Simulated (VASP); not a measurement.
Runs of VASP 6.6.1 on HfO2. The structure is that of space group Fm-3m (No. 225), or close to it. The cells are those of the table. 

```csv
task,level,cell,cutoff (eV),smearing,gap on the mesh (eV),pressure (GPa)
relaxation of the atoms,PBE,"atoms relaxed from a = 3.543 Å, angles 60.0°, 3 atoms",520,fermi-dirac 0.02 eV,3.90,10.0
electric field gradients,r2SCAN,"a = 3.617 Å, angles 60.0°, 3 atoms",580,fermi-dirac 0.02 eV,4.22,-12.1
single point,PBE,"a = 3.568 Å, angles 60.0°, 3 atoms",600,fermi-dirac 0.02 eV,(a),(b)
electric field gradients,PBE,"a = 3.617 Å, angles 60.0°, 3 atoms",520,methfessel-paxton 0.025 eV,3.73,-6.0
```

Alike in all rows: potentials or basis VASP PAW PBE potentials, release 64 (Hf_pv, O); no spin polarisation; k mesh 10 × 10 × 10.

Problem. Estimate the missing entries.

Solution. (a) 3.84; (b) 3.9.

Caveats: spin-orbit coupling is left out, which moves the levels of the heavy elements; the cell stands under tension (at least some runs); the relaxation stopped at its first step, so nothing moved (at least some runs); the PAW data sets were made with another functional, which shifts forces and pressure a little (at least some runs); the cell stands under pressure (at least some runs).

A k mesh can miss the band edges, and the runs leave out spin-orbit coupling on Hf.

Timing: 4 timed runs behind this (inputs of 3 atoms) took 29 s to 3.1 min of wall time each, on one MPI rank of Intel Xeon (Emerald Rapids) or Intel Xeon 8481C. Of these: PBE relaxation, 36 s; PBE single point, 71 s. Launch command: `mpirun -np 1 vasp_std > vasp.out`. The times give a sense of scale, and aren't a controlled comparison. The hosts were shared with other jobs.
